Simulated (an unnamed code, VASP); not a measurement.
**One calculation of TaS2, two programs**

INCAR

```
  PREC = Accurate
  ENCUT = 500
  EDIFF = 1E-6
  ISMEAR = -1
  SIGMA = 0.1
  LREAL = F
  LASPH = T
  NELM = 200
  ALGO = Normal
  ISIF = 2
  LWAVE = F
  LCHARG = F
  ISPIN = 2
  MAGMOM = 1 0 0
  LORBIT = 11
  NUPDOWN = 1.0
  LMAXMIX = 4
  GGA = VW
  NBANDS = 22
  GGA_COMPAT = F
```

KPOINTS

```
Automatic mesh
0
Gamma
  9 9 5
```

File POSCAR:

```
TaS2
1.0
    3.3500000000      0.0000000000      0.0000000000
   -1.6750000000      2.9011851027      0.0000000000
    0.0000000000      0.0000000000      5.8600000000
Ta S
1 2
Direct
    0.0000000000      0.0000000000      0.0000000000
    0.6666666667      0.3333333333      0.7500000000
    0.3333333333      0.6666666667      0.2500000000
```

input.yaml

```yaml
crystal:
  lattice:
    - [3.35, 0.0, 0.0]
    - [-1.675, 2.9011851027, 0.0]
    - [0.0, 0.0, 5.86]
  atoms:
    - { symbol: Ta, position: [0.0, 0.0, 0.0], spin: 1.0 }
    - { symbol: S, position: [0.6666666667, 0.3333333333, 0.75] }
    - { symbol: S, position: [0.3333333333, 0.6666666667, 0.25] }
kpoints:
  mp_grid: { grid: [9, 9, 5] }
  band_path:
    path:
      - [0.0, 0.0, 0.0]
      - [0.5, 0.0, 0.0]
      - [0.3333333333, 0.3333333333, 0.0]
      - [0.0, 0.0, 0.0]
      - [0.0, 0.0, 0.5]
      - [0.5, 0.0, 0.5]
      - [0.3333333333, 0.3333333333, 0.5]
      - [0.0, 0.0, 0.5]
    npoints: 6
scf:
  occupations: { method: fermi_dirac, width: 0.1 }
  lower_state_search: "off"
hamiltonian:
  xc: { exchange: slater, correlation: vwn5 }
  pseudopotentials: { kind: all_electron, lapw: { basis_error: 0.002 } }
magnetization:
  spin_polarized: true
  initial_magnetization: 1.0
  spin_locking: { lock_magnetization: hard }
output:
  forces: true
  stress: true
  eigenvalues: true
  fatbands: true
  dos: { projected: true, de: 0.1, e_range: [-20, 6] }
  populations: true
```

Alike in both runs: functional SVWN5; k mesh 9 × 9 × 5; occupations fermi-dirac, width 0.1 eV; collinear spin; fixed moment 1 μB.

|  | VASP | unnamed code |
| --- | --- | --- |
| version | VASP 6.6.1 | unnamed code |
| potentials or method | VASP PAW PBE potentials, release 64 (Ta_pv, S), cutoff 500 eV | all-electron LAPW, scalar-relativistic |
| task | single point | projected density of states |

The unnamed code gave:

- pressure (GPa): 2.5
- traceless stress, the component that is largest in VASP (GPa): 1.05
- rms of the force components (eV/Å): 0.308
- size of the moment on the site where the two differ most (μB): 0.57

**Question.** Which values does VASP return?

**Answer.** Pressure (GPa): 3.0; traceless stress, the component that is largest in VASP (GPa): 1.14; rms of the force components (eV/Å): 0.340; size of the moment on the site where the two differ most (μB): 0.53.

VASP's potentials were made for PBE, not for SVWN5. Site moments also hang on the region over which each program counts them. Atom by atom the forces differ by 0.033 eV/Å (rms over components). The unnamed code ran all-electron here, and VASP with PAW potentials.

Neither program's run includes spin-orbit coupling.

How long it took:

|  | VASP | unnamed code |
| --- | --- | --- |
| wall time | not given | 43 s |
| run on | 1 core | 2 threads |
| processor | AMD EPYC 7R13 | Arm Neoverse V1 |
| launch command | `mpirun -np 1 vasp_std > vasp.out` | `dft run input.yaml --threads 2 --pin off --max-ram 6144MiB --backend cpu --events-out ev --progress --plain --runs-dir out` |

Each time is that of a single run on a host shared with other jobs, which can slow it. A time includes anything else that the run computed. The unnamed code was a development build. These times show the scale of the cost.
